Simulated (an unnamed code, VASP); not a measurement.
Ta4In: VASP beside the unnamed code

```
CELL_PARAMETERS angstrom
-1.72507 1.72507 7.93418
1.72507 -1.72507 7.93418
1.72507 1.72507 -7.93418
ATOMIC_POSITIONS crystal
Ta 0.19946 0.19946 0.00000
Ta 0.60544 0.60544 0.00000
Ta 0.39456 0.39456 0.00000
Ta 0.80054 0.80054 0.00000
In 0.00000 0.00000 0.00000
```

Alike in both runs: functional PBE; k mesh 12 × 12 × 12; occupations gaussian, width 0.1 eV; no spin polarisation.

The unnamed code relaxed the structure, and its values are those at the end. VASP's run is a single point on that final structure, the one shown.

|  | VASP | unnamed code |
| --- | --- | --- |
| version | VASP 6.6.1 | unnamed code |
| potentials or method | VASP PAW PBE potentials, release 64 (Ta_pv, In_d) | scalar-relativistic, plane waves, PAW |
| plane-wave cutoff (eV) | 500 | 420 |
| valence electrons in the cell | 57 | 65 |

|  | VASP | unnamed code | unnamed code less VASP |
| --- | --- | --- | --- |
| gap on the k mesh at the Fermi level (eV) | none | none | - |
| pressure (GPa) | 0.0 | 0.0 | -0.04 |
| rms of the force components (eV/Å) | 0.003 | 0.000 | -0.0034 |

A gap of «none» marks a metal or a gap that the smearing closes. VASP's potentials hold 57 valence electrons a cell and the unnamed code's 65, so a difference there can come from the potentials and not from the codes.

Neither program's run includes spin-orbit coupling.

How long it took:

- unnamed code: 14 s of wall time on 3 threads of an AMD EPYC 9R45 (Zen 5), started by `dft run input.yaml --threads 3 --pin off --max-ram 7680MiB --backend cpu --events-out ev --progress --plain --runs-dir out`.

Each run was timed once on a shared host, so it is rough. The unnamed code's time covers its whole relaxation, of 4 steps. The unnamed code was a development build.
